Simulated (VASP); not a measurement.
BaTe:

```
Ba Te
1.0
     0.00000    3.91416    3.91416
     3.91416    0.00000    3.91416
     3.91416    3.91416    0.00000
Ba Te
1 1
Direct
  0.00000 0.00000 0.00000
  0.25000 0.25000 0.25000
```

Base run:

```yaml
Program: VASP 6.6.1
Functional: HSE06
Potentials_or_basis: VASP PAW PBE potentials, release 64 (Ba_sv, Te)
Cutoff: 520 eV
k_mesh: 4 × 4 × 4
Occupations: gaussian, width 0.01 eV
Spin: no spin polarisation
```

Its results: band gap on the k mesh 3.29 eV (least direct gap 3.69 eV); pressure 0.0 GPa.

**Question.** The run is repeated on the same cell with these changes: functional from HSE06 to PBE. What comes out?

**Answer.** Band gap on the k mesh 2.58 eV (least direct gap 2.92 eV); pressure 0.2 GPa.

Caveats: the structure was generated, so it needn't be the stable form of BaTe; spin-orbit coupling is left out, which moves the levels of the heavy elements; the PAW data sets were made with another functional, which shifts forces and pressure a little (at least some runs).

A k mesh can miss the band edges.

Wall time of the runs with 2 atoms in the input: PBE single point, 18 s; HSE06 single point, 6.6 min. They ran on one MPI rank of Intel Xeon Platinum 8488C (Sapphire Rapids). Launch command: `mpirun -np 1 vasp_std > vasp.out`. The times give a sense of scale, and aren't a controlled comparison. The hosts were shared with other jobs.
